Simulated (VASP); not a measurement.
Crystal: NaI.

```
Na I
1.0
     0.00000    3.26235    3.26235
     3.26235    0.00000    3.26235
     3.26235    3.26235    0.00000
Na I
1 1
Direct
  0.00000 0.00000 0.00000
  0.50000 0.50000 0.50000
```

* Program: VASP 6.6.1
* Task: relaxation of cell and atoms
* Functional: r2SCAN
* Potentials or basis: VASP PAW PBE potentials, release 64 (Na_pv, I)
* Cutoff: 600 eV
* k mesh: 6 × 6 × 6
* Occupations: fermi-dirac, width 0.02 eV
* Spin: no spin polarisation

At the start: pressure -0.5 GPa; volume 34.72 Å³/atom.

**Question.** Where does the relaxation end?

**Answer.** Over 5 steps the energy falls by 2.4 meV/atom and the volume is 33.46 Å³/atom (-3.6 %); space group Fm-3m (No. 225, to 0.1 Å) before and after.

The path:
| step | energy change (eV) | largest force (eV/Å) | pressure (GPa) | volume (Å³) |
| --- | --- | --- | --- | --- |
| 1 | 0.0000 | 0.0000 | -0.54 | 69.44 |
| 2 | -0.0033 | 0.0000 | -0.33 | 68.28 |
| 3 | -0.0047 | 0.0000 | -0.11 | 67.28 |
| 4 | -0.0049 | 0.0000 | 0.02 | 66.83 |
| 5 | -0.0049 | 0.0000 | -0.01 | 66.91 |

Final structure:
```xyz
2
Lattice="0.0000 3.2222 3.2222 3.2222 0.0000 3.2222 3.2222 3.2222 0.0000" Properties=species:S:1:pos:R:3 pbc="T T T"
Na    0.0000    0.0000    0.0000
I     3.2222    3.2222    3.2222
```

Caveat: the PAW data sets were made with another functional, which shifts forces and pressure a little.

Cost: the r2SCAN cell relaxation behind this (2 atoms in its input) took 8.3 min on one MPI rank of Intel Xeon 8259CL. The command was `mpirun -np 1 vasp_std > vasp.out`. The host was shared with other jobs, which can slow a run.
